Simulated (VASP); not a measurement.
# Nb16N (a cell with a defect) in VASP: single point with PBE

Aim: the single point of Nb16N (a cell with a defect) with PBE.

All numbers are computed with VASP 6.6.1; they aren't measurements. Logs are shortened: lines on timing, memory, paths and dates and some standing lists are left out, and cuts for length are marked.

## (1) The cell of the first run

The cell holds a defect, 17 atoms: a = 6.600 Å, b = 6.600 Å, c = 6.600 Å, α = 90.00°, β = 90.00°, γ = 90.00°.

## (2) Single point, PBE

INCAR

```
ALGO     = Normal         # electronic algorithm
EDIFF    = 1E-6           # SCF threshold, eV
ENCUT    = 520            # plane-wave cutoff, eV
GGA      = PE             # functional
GGA_COMPAT= False        
ISIF     = 2              # what is computed and relaxed
ISMEAR   = -1             # smearing method
LASPH    = True           # aspherical terms in the spheres
LCHARG   = True           # write CHGCAR
LELF     = True           # ELF
LREAL    = False          # projectors in reciprocal space
LVHAR    = True         
LWAVE    = False          # write WAVECAR
NBANDS   = 120            # bands
NELM     = 120            # most SCF steps
PREC     = Accurate       # precision mode
SIGMA    = 0.1            # smearing width, eV
```

KPOINTS

```
k-points
0
Gamma
  2 2 2
```

POSCAR

```
Nb16N
1.0
    6.6000000000      0.0000000000      0.0000000000
    0.0000000000      6.6000000000      0.0000000000
    0.0000000000      0.0000000000      6.6000000000
Nb N
16 1
Direct
   -0.0006969697     -0.0008787879     -0.0054242424
    0.5069696970     -0.0161363636     -0.0263939394
    0.0119242424      0.4866818182      0.0357575758
    0.0024090909     -0.0062121212      0.4890757576
    0.2627575758      0.2281363636      0.2466060606
    0.5067121212      0.4927272727     -0.0074696970
    0.4977575758     -0.0204393939      0.5074393939
    0.7426515152      0.2424393939      0.2414545455
    0.0193787879      0.5013484848      0.4442575758
    0.2446515152      0.7612272727      0.2367121212
    0.2536666667      0.2542121212      0.7332878788
    0.5046666667      0.4971212121      0.4845606061
    0.7416515152      0.7436666667      0.2393787879
    0.7690606061      0.2575000000      0.7351060606
    0.2507575758      0.7382878788      0.7286818182
    0.7639848485      0.7336060606      0.7414242424
    0.0052272727      0.4986363636      0.7385909091
```

Potentials or basis: VASP PAW PBE potentials, release 64 (Nb_sv, N).

Run with:

```sh
$ cat potpaw_PBE.64/Nb_sv/POTCAR potpaw_PBE.64/N/POTCAR > POTCAR
$ mpirun -np 1 vasp_std > vasp.out
```

OUTCAR:

```text
EDIFF = 1E-6
   ENCUT = 520
   GGA = PE
   ISIF = 2
   ISMEAR = -1
   LASPH = True
   LREAL = False
   NELM = 120
   PREC = Accurate

 ion  position               nearest neighbor table
   1  0.999  0.999  0.995-  10 2.76   5 2.84   8 2.85  14 2.85  16 2.88  13 2.89  11 2.94  15 2.97

   2  0.507  0.984  0.974-  16 2.82  13 2.83  15 2.85  10 2.86   5 2.91   8 2.91  11 2.91  14 2.95

   3  0.012  0.487  0.036-  17 1.96   9 2.70  10 2.72   5 2.75   8 2.76  13 2.80  14 2.97  11 2.98
                            16 3.02
   4  0.002  0.994  0.489-  10 2.77   5 2.81  15 2.83  14 2.84  16 2.86  11 2.88   8 2.88  13 2.90

   5  0.263  0.228  0.247-   9 2.74   3 2.75   4 2.81   7 2.84   1 2.84  12 2.86   2 2.91   6 2.91

   6  0.507  0.493  0.993-  13 2.79   8 2.80  16 2.86  11 2.86  14 2.88   5 2.91  15 2.92  10 2.95

   7  0.498  0.980  0.507-  15 2.71  10 2.84   5 2.84  11 2.85  16 2.85  13 2.85   8 2.95  14 2.97

   8  0.743  0.242  0.241-   3 2.76   6 2.80  12 2.80   9 2.84   1 2.85   4 2.88   2 2.91   7 2.95

   9  0.019  0.501  0.444-  17 1.94  10 2.65   3 2.70   5 2.74  13 2.78   8 2.84  15 2.88  11 2.95
                            14 3.00  16 3.01
  10  0.245  0.761  0.237-   9 2.65   3 2.72   1 2.76   4 2.77   7 2.84   2 2.86  12 2.94   6 2.95

  11  0.254  0.254  0.733-  17 2.30  12 2.83   7 2.85   6 2.86   4 2.88   2 2.91   1 2.94   9 2.95
                             3 2.98
  12  0.505  0.497  0.485-  13 2.78   8 2.80  15 2.82  11 2.83   5 2.86  16 2.87  14 2.88  10 2.94

  13  0.742  0.744  0.239-  12 2.78   9 2.78   6 2.79   3 2.80   2 2.83   7 2.85   1 2.89   4 2.90

  14  0.769  0.258  0.735-  17 2.23   4 2.84   1 2.85  12 2.88   6 2.88   2 2.95   3 2.97   7 2.97
                             9 3.00
  15  0.251  0.738  0.729-  17 2.27   7 2.71  12 2.82   4 2.83   2 2.85   9 2.88   6 2.92   1 2.97

  16  0.764  0.734  0.741-  17 2.22   2 2.82   7 2.85   6 2.86   4 2.86  12 2.87   1 2.88   9 3.01
                             3 3.02
  17  0.005  0.499  0.739-   9 1.94   3 1.96  16 2.22  14 2.23  15 2.27  11 2.30

  LATTYP: Found a simple cubic cell.
 ALAT       =     6.6000000000

  Lattice vectors:

 A1 = (   6.6000000000,   0.0000000000,   0.0000000000)
 A2 = (   0.0000000000,   6.6000000000,   0.0000000000)
 A3 = (   0.0000000000,   0.0000000000,   6.6000000000)

Analysis of symmetry for initial positions (statically):
=====================================================================
 Subroutine PRICEL returns:
 Original cell was already a primitive cell.

 Routine SETGRP: Setting up the symmetry group for a
 simple cubic supercell.

 Subroutine GETGRP returns: Found  1 space group operations
 (whereof  1 operations were pure point group operations)
 out of a pool of 48 trial point group operations.

The static configuration has the point symmetry C_1 .

Analysis of symmetry for dynamics (positions and initial velocities):
=====================================================================
 Subroutine PRICEL returns:
 Original cell was already a primitive cell.

 Routine SETGRP: Setting up the symmetry group for a
 simple cubic supercell.

 Subroutine GETGRP returns: Found  1 space group operations
 (whereof  1 operations were pure point group operations)
 out of a pool of 48 trial point group operations.

The dynamic configuration has the point symmetry C_1 .

 Subroutine INISYM returns: Found  1 space group operations
 (whereof  1 operations are pure point group operations),
 and found     1 'primitive' translations

----------------------------------------------------------------------------------------

                                     Primitive cell

  volume of cell :     287.4960

  direct lattice vectors                    reciprocal lattice vectors
     6.600000000  0.000000000  0.000000000     0.151515152  0.000000000  0.000000000
     0.000000000  6.600000000  0.000000000     0.000000000  0.151515152  0.000000000
     0.000000000  0.000000000  6.600000000     0.000000000  0.000000000  0.151515152

  length of vectors
     6.600000000  6.600000000  6.600000000     0.151515152  0.151515152  0.151515152

  position of ions in fractional coordinates (direct lattice)
     0.999303030  0.999121212  0.994575758
     0.506969697  0.983863636  0.973606061
     0.011924242  0.486681818  0.035757576
     0.002409091  0.993787879  0.489075758
     0.262757576  0.228136364  0.246606061
     0.506712121  0.492727273  0.992530303
[... 9 lines left out ...]
     0.763984849  0.733606061  0.741424242
     0.005227273  0.498636364  0.738590909

  ion indices of the primitive-cell ions
   primitive index   ion index
                 1           1
                 2           2
                 3           3
                 4           4
                 5           5
                 6           6
[... 9 lines left out ...]
                16          16
                17          17

----------------------------------------------------------------------------------------

 KPOINTS: k-points

Automatic generation of k-mesh.
 Grid dimensions read from file:
 generate k-points for:    2    2    2

 Generating k-lattice:

  Cartesian coordinates                     Fractional coordinates (reciprocal lattice)
     0.075757576  0.000000000  0.000000000     0.500000000  0.000000000  0.000000000
     0.000000000  0.075757576  0.000000000     0.000000000  0.500000000  0.000000000
     0.000000000  0.000000000  0.075757576     0.000000000  0.000000000  0.500000000

  Length of vectors
     0.075757576  0.075757576  0.075757576

  Shift w.r.t. Gamma in fractional coordinates (k-lattice)
     0.000000000  0.000000000  0.000000000

 Subroutine IBZKPT returns following result:
 ===========================================

 Found      8 irreducible k-points:

 Following reciprocal coordinates:
            Coordinates               Weight
  0.000000  0.000000  0.000000      1.000000
  0.500000  0.000000  0.000000      1.000000
  0.000000  0.500000  0.000000      1.000000
  0.000000  0.000000  0.500000      1.000000
  0.500000  0.500000  0.000000      1.000000
  0.000000  0.500000  0.500000      1.000000
  0.500000  0.000000  0.500000      1.000000
  0.500000  0.500000  0.500000      1.000000
   k-points           NKPTS =      8   k-points in BZ     NKDIM =      8   number of bands    NBANDS=    120
   number of dos      NEDOS =    301   number of ions     NIONS =     17
   total plane-waves  NPLWV = 125000
   dimension x,y,z NGX =    50 NGY =   50 NGZ =   50
   dimension x,y,z NGXF=   100 NGYF=  100 NGZF=  100
   ions per type =              16   1
   NGX,Y,Z   is equivalent  to a cutoff of  12.59, 12.59, 12.59 a.u.
   NGXF,Y,Z  is equivalent  to a cutoff of  25.19, 25.19, 25.19 a.u.
 SYSTEM =  unknown system
   PREC   = accura    normal or accurate (medium, high low for compatibility)
   ISTART =      0    job   : 0-new  1-cont  2-samecut
   ICHARG =      2    charge: 1-file 2-atom 10-const
   ISPIN  =      1    spin polarized calculation?
   LNONCOLLINEAR =      F non collinear calculations
   LSORBIT =      F    spin-orbit coupling
   LASPH  =      T    aspherical Exc in radial PAW
   ENCUT  =  520.0 eV  38.22 Ry    6.18 a.u.  12.27 12.27 12.27*2*pi/ulx,y,z
   NELM   =    120;   NELMIN=  2; NELMDL= -5     # of ELM steps
   EDIFF  = 0.1E-05   stopping-criterion for ELM
   LREAL  =      F    real-space projection
   EDIFFG = 0.1E-04   stopping-criterion for IOM
   NSW    =      0    number of steps for IOM
   IBRION =     -1    ionic relax: 0-MD 1-quasi-New 2-CG
   NFREE  =      0    steps in history (QN), initial steepest desc. (CG)
   ISIF   =      2    stress and relaxation
   ISYM   =      2    0-nonsym 1-usesym 2-fastsym
   POTIM  = 0.5000    time-step for ionic-motion
   TEBEG  =    0.0;   TEEND  =   0.0 temperature during run
   PSTRESS=    0.0 pullay stress
   NELECT =     213.0000    total number of electrons
   NUPDOWN=      -1.0000    fix difference up-down
   EMIN   =  10.00;   EMAX   =-10.00  energy-range for DOS
   EFERMI =   0.00;   METHOD = LEGACY
   ISMEAR =    -1;   SIGMA  =   0.10  broadening in eV -4-tet -1-fermi 0-gaus
   EFERMI_NEDOS =   21; number of points for ismear=-14 and -15
   IALGO  =     38    algorithm
   IMIX   =      4    mixing-type and parameters
     AMIX     =   0.40;   BMIX     =  1.00
     AMIX_MAG =   1.60;   BMIX_MAG =  1.00
  volume/ion in A,a.u.               =      16.91       114.12
  Fermi-wavevector in a.u.,A,eV,Ry     =   1.481349  2.799344 29.856560  2.194395
  Thomas-Fermi vector in A             =   2.595270
   LORBIT       =      0    0 simple, 1 ext, 2 COOP (PROOUT), +10 PAW based schemes
   GGA     = PE    functional components
   LHFCALC =     F    Hartree Fock is set to
   AEXX    =    0.0000 exact exchange contribution
   IVDW    =     0    specifies the selected vdW correction
   LEPSILON=     F    determine dielectric tensor
   LRPA    =     F    only Hartree local field effects (RPA)
 non-spin polarized calculation
  energy-cutoff  :      520.00
  volume of cell :      287.50
 maximum number of plane-waves:      7809
 NGX is ok and might be reduce to    50

 number of electron     212.9999997 magnetization

 Free energy of the ion-electron system (eV)
  ---------------------------------------------------
  ext. energy  EPLUGINS =         0.00000000
  ---------------------------------------------------
  free energy    TOTEN  =      -174.08893650 eV

  energy without entropy =     -173.60263043  energy(sigma->0) =     -173.84578347

 E-fermi :  11.5672     XC(G=0): -12.6315

 val. band max:       11.5344179017   @ k =   0.0000   0.5000   0.0000
 cond. band min:      11.5680201110   @ k =   0.0000   0.0000   0.0000
 fundamental gap:      0.0336022093
 Fermi energy:        11.5672433765

 k-point     1 :       0.0000    0.0000    0.0000
  band No.  band energies     occupation
      1     -43.0462      2.00000
      2     -42.9531      2.00000
      3     -42.9316      2.00000
      4     -42.8772      2.00000
      5     -42.8454      2.00000
      6     -42.7491      2.00000
[... 110 lines left out ...]
    117      13.5595      0.00000
    118      13.6231      0.00000
[... 845 lines left out ...]
    117      14.0509      0.00000
    118      14.0854      0.00000
 [bands above 118 left out]

------------------------ aborting loop because EDIFF is reached ----------------------------------------

  FORCE on cell =-STRESS in cart. coord.  units (eV):
  Direction    XX          YY          ZZ          XY          YZ          ZX
  --------------------------------------------------------------------------------------
  -------------------------------------------------------------------------------------
  Total        8.0017926      9.3056292     23.9452005      0.5287728      0.5679049      0.2152180
  in kB       44.5929360     51.8590458    133.4434477      2.9467814      3.1648593      1.1993814
  external PRESSURE =      76.6318098 kB  Pullay stress =       0.0000000 kB

 VOLUME and BASIS-vectors are now :
 -----------------------------------------------------------------------------
  energy-cutoff  :      520.00
  volume of cell :      287.50
      direct lattice vectors                 reciprocal lattice vectors
     6.600000000  0.000000000  0.000000000     0.151515152  0.000000000  0.000000000
     0.000000000  6.600000000  0.000000000     0.000000000  0.151515152  0.000000000
     0.000000000  0.000000000  6.600000000     0.000000000  0.000000000  0.151515152

 POSITION                                       TOTAL-FORCE (eV/Angst)
 -----------------------------------------------------------------------------------
      6.59540      6.59420      6.56420        -0.009862     -0.062649     -0.284967
      3.34600      6.49350      6.42580        -0.207033      0.691015      0.810718
      0.07870      3.21210      0.23600        -0.243904      0.325070     -0.380811
      0.01590      6.55900      3.22790        -0.294325      0.266792     -0.046650
      1.73420      1.50570      1.62760         0.351007      0.070241     -0.513328
      3.34430      3.25200      6.55070        -0.176870     -0.139500     -0.176484
[... 9 lines left out ...]
      5.04230      4.84180      4.89340         0.116930      0.053724     -0.051994
      0.03450      3.29100      4.87470         0.051055     -0.271662      0.360000
 -----------------------------------------------------------------------------------
    total drift:                               -0.000114      0.000705     -0.000208

  FREE ENERGIE OF THE ION-ELECTRON SYSTEM (eV)
  ---------------------------------------------------
  free  energy   TOTEN  =      -174.0889365039 eV

  energy  without entropy=     -173.6026304321  energy(sigma->0) =     -173.84578347
```

It took 12 min on 1 thread of Oxide Virtual Turin-like, shared host; peak memory 0.41 GiB.

Results:

| Property | Result |
| --- | --- |
| Free energy | -174.0889 eV |
| Pressure | 7.7 GPa |
| Largest force | 1.650 eV/Å |
| Band gap on the k mesh | zero (an odd number of electrons rules out a gap without spin polarisation) |

Forces on the atoms (eV/Å):
```
Nb  -0.010 -0.063 -0.285
Nb  -0.207  0.691  0.811
Nb  -0.244  0.325 -0.381
Nb  -0.294  0.267 -0.047
Nb   0.351  0.070 -0.513
Nb  -0.177 -0.140 -0.176
Nb   0.580  1.036 -1.146
Nb  -0.063 -0.906  0.053
Nb  -1.014 -0.511 -0.102
Nb   1.500 -0.308 -0.346
Nb   0.002 -0.210  0.460
Nb   0.035 -0.289  0.082
Nb  -0.007  0.774 -0.102
Nb  -0.256 -0.381  0.345
Nb  -0.363 -0.138  1.038
Nb   0.117  0.054 -0.052
N    0.051 -0.272  0.360
```

Caveat: the k points lie up to 0.48 Å⁻¹ apart, too coarse for converged energies and pressures of a metal.

The gap in the log of VASP goes by the Fermi energy; the results here count the filled bands.